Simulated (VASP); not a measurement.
Here is a VASP 6.6.1 calculation.

Contents of INCAR:

```
SYSTEM = Hf2Mg
PREC = Accurate
ENCUT = 600
EDIFF = 1E-6
ISMEAR = 0
SIGMA = 0.1
LREAL = .FALSE.
LASPH = .TRUE.
NELM = 120
ALGO = Normal
ISIF = 2
LWAVE = .FALSE.
LCHARG = .FALSE.
GGA = PE
NBANDS = 18
GGA_COMPAT = .FALSE.
```

KPOINTS

```
regular mesh
0
G
  12 12 16
  0 0 0
```

Contents of POSCAR:

```
Hf2Mg
1.0
    5.0504804300      0.0000000000      0.0000000000
   -2.5252402150      4.3738443537      0.0000000000
    0.0000000000      0.0000000000      2.9771528556
Mg Hf
1 2
Direct
    0.0000000000      0.0000000000      0.0000000000
    0.3333333333      0.6666666667      0.5000000000
    0.6666666667      0.3333333333      0.5000000000
```

Potentials or basis: VASP PAW PBE potentials, release 64 (Mg, Hf_pv).

Command:

```sh
$ cat potpaw_PBE.64/Mg/POTCAR potpaw_PBE.64/Hf_pv/POTCAR > POTCAR
$ mpirun -np 1 vasp_std > vasp.out
```

**Question.** Predict the band gap on the k mesh.

**Answer.** Zero (bands 11 and 12 overlap by 1.08 eV).

**Question.** What does it give for the pressure?

**Answer.** -0.3 GPa.

Caveat: spin-orbit coupling is left out, which moves the levels of the heavy elements.

Timing: the PBE single point behind this (3 atoms in its input) needed 1.9 min of wall time on one MPI rank of Intel Xeon 8481C. The host was shared with other jobs.
